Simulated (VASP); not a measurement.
A run of VASP 6.6.1 is set up as follows.

The input INCAR:

```
  PREC = Accurate
  ENCUT = 650
  EDIFF = 1E-6
  ISMEAR = 0
  SIGMA = 0.05
  LREAL = False
  LASPH = True
  NELM = 120
  ALGO = Normal
  ISIF = 2
  LWAVE = False
  LCHARG = False
  GGA = PS
  NELECT = 98.0
  NBANDS = 62
  GGA_COMPAT = False
```

KPOINTS

```
regular mesh
0
Gamma
  4 4 4
```

POSCAR

```
LiZr4O8
1.0
    3.5846583656     -3.5846583656      0.0000000000
    3.5846583656      3.5846583656      0.0000000000
    0.0000000000      0.0000000000      5.1790366125
Zr O Li
4 8 1
Direct
    0.0000000000      0.0000000000      0.0000000000
    0.5000000000      0.5000000000      0.0000000000
    0.0000000000      0.5000000000      0.5000000000
    0.5000000000      0.0000000000      0.5000000000
    0.2500000000      0.7500000000      0.2011708733
    0.7500000000      0.2500000000      0.2011708733
    0.7500000000      0.2500000000      0.7011708733
    0.2500000000      0.7500000000      0.7011708733
    0.2500000000      0.2500000000      0.2988291267
    0.7500000000      0.7500000000      0.2988291267
    0.2500000000      0.2500000000      0.7988291267
    0.7500000000      0.7500000000      0.7988291267
    0.0416666667      0.4583333333      0.0000000000
```

Potentials or basis: VASP PAW PBE potentials, release 64 (Zr_sv, O, Li_sv).

Launch:

```console
$ cat potpaw_PBE.64/Zr_sv/POTCAR potpaw_PBE.64/O/POTCAR potpaw_PBE.64/Li_sv/POTCAR > POTCAR
$ mpirun -np 1 vasp_std > vasp.out
```

**Question.** Estimate the largest force.

**Answer.** 2.135 eV/Å.

Forces on the atoms (eV/Å):
```
Zr  -1.776 -1.011 -0.010
Zr   1.776 -1.011 -0.010
Zr   0.000  0.616  0.000
Zr   0.000 -0.363  0.032
O   -0.858 -0.105 -0.413
O    0.858 -0.105 -0.413
O    0.350 -0.043  0.460
O   -0.350 -0.043  0.460
O    0.000  0.476 -0.679
O    0.000 -0.206 -0.297
O    0.000  0.442  0.128
O    0.000 -0.743  0.352
Li   0.000  2.099  0.389
```

Caveat: the cell carries a net charge on a neutralising background, which shifts energy and pressure; the PAW data sets were made with another functional, which shifts forces and pressure a little.

The PBEsol single point behind this (13 atoms in its input) took 8 min of wall time on one MPI rank of virtual AMD Turin. The host was shared, so the time is rough.
